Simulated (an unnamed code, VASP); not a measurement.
# Sc in VASP and in the unnamed code

```
CELL_PARAMETERS angstrom
3.30880 0.00000 0.00000
-1.65440 2.86550 0.02149
0.00000 0.03951 5.26800
ATOMIC_POSITIONS crystal
Sc 0.33333 0.66667 0.25000
Sc 0.66667 0.33333 0.75000
```

Change from the starting cell: strain +0.0150 x Voigt [0, 0, 0, 1, 0, 0], atoms carried along.

Alike in both runs: task single point; functional PBE; k mesh 18 × 18 × 10; occupations gaussian, width 0.15 eV; no spin polarisation.

|  | VASP | unnamed code |
| --- | --- | --- |
| version | VASP 6.6.1 | unnamed code |
| potentials or method | VASP PAW PBE potentials, release 64 (Sc_sv) | scalar-relativistic, plane waves, PAW |
| plane-wave cutoff (eV) | 520 | 420 |
| valence electrons in the cell | 22 | 22 |

```csv
,VASP,unnamed code,unnamed code less VASP
gap on the k mesh at the Fermi level (eV),none,none,-
pressure (GPa),-0.6,-0.6,-0.03
"traceless stress, the component that is largest in VASP (GPa)",-1.03,-1.03,-0.003
```

A gap of «none» marks a metal or a gap that the smearing closes.

Time and hardware:

|  | VASP | unnamed code |
| --- | --- | --- |
| wall time | not given | 33 s |
| run on | 1 core | 1 thread |
| processor | Intel Xeon 6975P-C (Granite Rapids) | not recorded |
| launch command | `mpirun -np 1 vasp_std > vasp.out` | `dft run input.yaml --threads 1 --pin off --max-ram 1228MiB --backend cpu --events-out ev --progress --plain --runs-dir out` |

Each run was timed once on a host shared with other jobs, which can slow it. A time includes anything else that the run computed. The unnamed code was a development build. These times show the scale of the cost.
